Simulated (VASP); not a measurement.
**Lu: single point with r2SCAN**

The system is Lu.

```
CELL_PARAMETERS angstrom
3.16310 0.00000 0.00000
0.00000 3.16310 0.00000
0.00000 0.00000 3.16310
ATOMIC_POSITIONS crystal
Lu 0.00000 0.00000 0.00000
```

This isn't the form of Lu at room conditions, which is hcp.

```yaml
Program: VASP 6.6.1
Task: single point
Functional: r2SCAN
Potentials_or_basis: VASP PAW PBE potentials, release 64 (Lu)
Cutoff: 660 eV
k_mesh: 8 × 8 × 8
Occupations: fermi-dirac, width 0.1 eV
Spin: no spin polarisation
```

| Item | Value |
| --- | --- |
| Pressure | 0.4 GPa |
| Band gap on the k mesh | zero (an odd number of electrons rules out a gap without spin polarisation) |

Levels at points of the mesh, in eV from the Fermi level:
```
           k point  band 9  band 10  band 11  band 12  band 13  band 14  band 15  band 16
(0.00, 0.00, 0.00)   -5.68    -5.68    -5.68    -5.64    -0.38    -0.38     6.49     6.49
(0.50, 0.00, 0.00)   -5.66    -5.63    -5.63    -2.73    -0.66     0.49     3.49     3.49
(0.50, 0.50, 0.00)   -5.68    -5.63    -5.62    -2.07     0.02     3.45     3.45     4.17
(0.50, 0.50, 0.50)   -5.64    -5.64    -5.64    -0.52    -0.52    -0.52     6.30     8.32
```

Wall time 79 s on 1 thread of Intel Xeon 8481C, with other jobs on the host, peak memory 0.19 GiB.

Caveat: the PAW data sets were made with another functional, which shifts forces and pressure a little; spin-orbit coupling is left out, which moves the levels of the heavy elements.
